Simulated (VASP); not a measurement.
Crystal: Li.

```
Li
1.0
     2.85771    0.00000    0.00000
     0.00000    2.85771    0.00000
     0.00000    0.00000    2.85771
Li
1
Direct
  0.00000 0.00000 0.00000
```

This isn't the form of Li at room conditions, which is bcc.

| Property | Result |
| --- | --- |
| Program | VASP 6.6.1 |
| Task | relaxation of cell and atoms |
| Functional | revPBE |
| Potentials or basis | VASP PAW PBE potentials, release 64 (Li_sv) |
| Cutoff | 750 eV |
| k mesh | 11 × 11 × 11 |
| Occupations | fermi-dirac, width 0.1 eV |
| Spin | no spin polarisation |

At the start: pressure -1.0 GPa; volume 23.34 Å³/atom.

Task: How do energy, volume and symmetry change on relaxing?

Result: Over 4 steps the energy falls by 6.8 meV/atom and the volume is 21.22 Å³/atom (-9.1 %); space group Pm-3m (No. 221, to 0.1 Å) before and after.

Step by step:
```
step  energy change (eV)  largest force (eV/Å)  pressure (GPa)  volume (Å³)
   1              0.0000                0.0000           -0.98        23.34
   2             -0.0026                0.0000           -0.79        22.86
   3             -0.0066                0.0000           -0.17        21.56
   4             -0.0068                0.0000            0.01        21.22
```

Final structure:
```xyz
1
Lattice="2.7686 0.0000 0.0000 0.0000 2.7686 0.0000 0.0000 0.0000 2.7686" Properties=species:S:1:pos:R:3 pbc="T T T"
Li    0.0000    0.0000    0.0000
```

Caveat: the PAW data sets were made with another functional, which shifts forces and pressure a little.

Time and hardware: the revPBE cell relaxation behind this took 17 s of wall time on one MPI rank of Intel Xeon Platinum 8375C (Ice Lake). Command: `mpirun -np 1 vasp_std > vasp.out`. The host was shared, so the time is rough.
